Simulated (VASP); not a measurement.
Here is a VASP 6.6.1 calculation.

File POSCAR:

```
B2SbN
1.0
    3.1875667292      0.0000000000      0.0000000000
    0.0000000000      3.1875667292      0.0000000000
    0.0000000000      0.0000000000      4.6472069857
N B Sb
1 2 1
Direct
    0.0000000000      0.0000000000      0.0000000000
    0.0000000000      0.5000000000      0.8226586171
    0.5000000000      0.0000000000      0.1773413829
    0.5000000000      0.5000000000      0.5000000000
```

File INCAR.step1:

```
PREC     = Accurate       # precision mode
ENCUT    = 660            # plane-wave cutoff, eV
ISMEAR   = -1             # smearing method
SIGMA    = 0.02           # smearing width, eV
LREAL    = F              # projectors in reciprocal space
LASPH    = T              # aspherical terms in the spheres
NELM     = 120            # most SCF steps
NBANDS   = 16             # bands
GGA      = PE             # functional
ALGO     = Normal         # electronic algorithm
EDIFF    = 1E-5           # SCF threshold, eV
LWAVE    = T              # write WAVECAR
LCHARG   = F              # write CHGCAR
GGA_COMPAT= F
```

The input INCAR.step2:

```
PREC     = Accurate       # precision mode
ENCUT    = 660            # plane-wave cutoff, eV
EDIFF    = 1E-6           # SCF threshold, eV
ISMEAR   = -1             # smearing method
SIGMA    = 0.02           # smearing width, eV
LREAL    = F              # projectors in reciprocal space
LASPH    = T              # aspherical terms in the spheres
NELM     = 120            # most SCF steps
ALGO     = Normal         # electronic algorithm
ISIF     = 2              # what is computed and relaxed
LWAVE    = F              # write WAVECAR
LCHARG   = F              # write CHGCAR
METAGGA  = R2SCAN         # meta-GGA
LMIXTAU  = T            
NBANDS   = 16             # bands
ISTART   = 1            
GGA_COMPAT= F
```

Contents of KPOINTS:

```
regular mesh
0
Gamma
  6 6 4
```

Potentials or basis: VASP PAW PBE potentials, release 64 (N, B, Sb).

Command:

```sh
$ cat potpaw_PBE.64/N/POTCAR potpaw_PBE.64/B/POTCAR potpaw_PBE.64/Sb/POTCAR > POTCAR
$ cp INCAR.step1 INCAR
$ mpirun -np 1 vasp_std > vasp.out
$ cp INCAR.step2 INCAR
$ mpirun -np 1 vasp_std > vasp.out
```

Question: What does it give for the largest force?

Answer: 0.025 eV/Å.

Question: Estimate the band gap on the k mesh.

Answer: Zero (bands 8 and 9 overlap by 0.42 eV).

Question: Estimate the pressure.

Answer: -3.8 GPa.

Forces on the atoms (eV/Å):
```
N    0.000  0.000  0.000
B    0.000  0.000  0.025
B    0.000  0.000 -0.025
Sb   0.000  0.000  0.000
```

Caveat: the cell stands under tension; semilocal functionals underestimate gaps, and a narrow one can read as zero; the PAW data sets were made with another functional, which shifts forces and pressure a little; spin-orbit coupling is left out, which moves the levels of the heavy elements.

The r2SCAN single point behind this (4 atoms in its input) took 1.7 min of wall time on one MPI rank of Intel Xeon 8481C. The host was shared with other jobs, which can slow a run.
